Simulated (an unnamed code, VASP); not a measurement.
One calculation of CsH, two programs

```
CELL_PARAMETERS angstrom
0.00000 3.52978 3.52978
3.52978 0.00000 3.52978
3.52978 3.52978 0.00000
ATOMIC_POSITIONS crystal
Cs 0.00000 0.00000 0.00000
H 0.25000 0.25000 0.25000
```

Alike in both runs: task single point; functional r2SCAN; k mesh 6 × 6 × 6; no spin polarisation.

|  | VASP | unnamed code |
| --- | --- | --- |
| version | VASP 6.6.1 | unnamed code |
| potentials or method | VASP PAW PBE potentials, release 64 (Cs_sv, H) | plane waves, PAW |
| plane-wave cutoff (eV) | 550 | 500 |
| occupations | gaussian, width 0.01 eV | fixed |
| valence electrons in the cell | 10 | 10 |

|  | VASP | unnamed code | unnamed code less VASP |
| --- | --- | --- | --- |
| gap on the k mesh at the Fermi level (eV) | 3.17 | 3.17 | +0.003 |
| pressure (GPa) | -0.2 | -0.2 | -0.01 |

VASP's potentials were made for PBE, not for r2SCAN.

Neither program's run includes spin-orbit coupling.

Cost of the runs:

- unnamed code: 2.1 s of wall time on 2 threads of an Arm Neoverse V2, started by `dft run input.yaml --threads 2 --pin off --max-ram 2764MiB --backend cpu --events-out ev --progress --plain --runs-dir out`.

Each run was timed once on a shared host, so it is rough. A time includes anything else that the run computed. The unnamed code was a development build. These times show the scale of the cost.
